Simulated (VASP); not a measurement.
A run of VASP 6.6.1 is set up as follows.

File INCAR:

```
PREC     = Accurate       # precision mode
ENCUT    = 520            # plane-wave cutoff, eV
EDIFF    = 1E-6           # SCF threshold, eV
ISMEAR   = -1             # smearing method
SIGMA    = 0.1            # smearing width, eV
LREAL    = F              # projectors in reciprocal space
LASPH    = T              # aspherical terms in the spheres
NELM     = 80             # most SCF steps
ALGO     = Normal         # electronic algorithm
ISIF     = 2              # what is computed and relaxed
LWAVE    = F              # write WAVECAR
LCHARG   = F              # write CHGCAR
NBANDS   = 25             # bands
```

File KPOINTS:

```
Automatic mesh
0
Gamma
  10 10 16
```

File POSCAR:

```
Cr
1.0
    3.9783193456      0.0000000000      0.0000000000
   -1.9891596728      3.4453256177      0.0000000000
    0.0000000000      0.0000000000      2.1370117842
Cr
3
Direct
    1.0000000000      0.0000000000      0.0000000000
    0.3333333333      0.6666666667      0.5000000000
    0.6666666667      0.3333333333      0.5000000000
```

Potentials or basis: VASP PAW LDA potentials, release 64 (Cr_pv).

Command:

```bash
$ cat potpaw_LDA.64/Cr_pv/POTCAR > POTCAR
$ mpirun -np 1 vasp_std > vasp.out
```

(1) Predict the pressure.

(2) Predict the band gap on the k mesh.

Answers

(1) 46.6 GPa.

(2) zero (bands 18 and 19 overlap by 1.46 eV).

Caveat: the cell stands under pressure; the run has no spin polarisation.

The LDA single point behind this (3 atoms in its input) took 68 s of wall time on one MPI rank of AMD EPYC 7R43 (Zen 3). The host was shared with other jobs, which can slow a run.
